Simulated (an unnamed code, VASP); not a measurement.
## YHg: VASP beside the unnamed code

The input INCAR:

```
PREC = Accurate
ENCUT = 520
EDIFF = 1E-6
ISMEAR = -1
SIGMA = 0.08
LREAL = False
LASPH = True
NELM = 80
ALGO = Normal
ISIF = 2
LWAVE = False
LCHARG = False
NBANDS = 18
```

KPOINTS

```
regular mesh
0
Gamma
  11 11 11
```

Contents of POSCAR:

```
YHg
1.0
    3.7556400000      0.0000000000      0.0000000000
    0.0000000000      3.7556400000      0.0000000000
    0.0000000000      0.0000000000      3.6820000000
Y Hg
1 1
Direct
    0.5000000000      0.5000000000      0.5000000000
    0.0000000000      0.0000000000      0.0000000000
```

Input for the unnamed code:

```yaml
crystal:
  lattice:
    - [3.75564, 0.0, 0.0]
    - [0.0, 3.75564, 0.0]
    - [0.0, 0.0, 3.682]
  atoms:
    - { symbol: "Y", position: [0.5, 0.5, 0.5] }
    - { symbol: Hg, position: [0.0, 0.0, 0.0] }
kpoints:
  mp_grid: { grid: [11, 11, 11] }
  band_path:
    path:
      - [0.0, 0.0, 0.0]
      - [0.0, 0.5, 0.0]
      - [0.5, 0.5, 0.0]
      - [0.0, 0.0, 0.0]
      - [0.0, 0.0, 0.5]
      - [0.0, 0.5, 0.5]
      - [0.5, 0.5, 0.5]
      - [0.0, 0.0, 0.5]
      - [0.0, 0.5, 0.0]
    npoints: 5
scf:
  occupations: { method: fermi_dirac, width: 0.08 }
hamiltonian:
  xc: lda
  pseudopotentials: { kind: all_electron, lapw: { basis_error: 0.00025 } }
output:
  forces: true
  stress: true
  eigenvalues: true
```

Change from the starting cell: equal xx and yy strain of +2 %.

Alike in both runs: task single point; functional LDA; k mesh 11 × 11 × 11; occupations fermi-dirac, width 0.08 eV; no spin polarisation.

```csv
,VASP,unnamed code
version,VASP 6.6.1,unnamed code
potentials or method,"VASP PAW LDA potentials, release 64 (Y_sv, Hg), cutoff 520 eV","all-electron LAPW, scalar-relativistic"
```

|  | VASP | unnamed code | unnamed code less VASP |
| --- | --- | --- | --- |
| pressure (GPa) | -5.7 | -5.8 | -0.16 |
| traceless stress, the component that is largest in VASP (GPa) | 0.44 | 0.43 | -0.004 |

LDA's correlation is that of Perdew and Zunger in VASP and of Perdew and Wang (1992) in the unnamed code. The unnamed code ran all-electron here, and VASP with PAW potentials.

Spin-orbit coupling is off throughout.

Cost of the runs:

- unnamed code: 65 s of wall time on 1 thread of an Arm Neoverse V2, started by `dft run input.yaml --threads 1 --pin off --max-ram 3072MiB --backend cpu --events-out ev --progress --plain --runs-dir out`.

Each time is that of a single run on a host shared with other jobs, which can slow it. A time includes anything else that the run computed. The unnamed code was a development build.
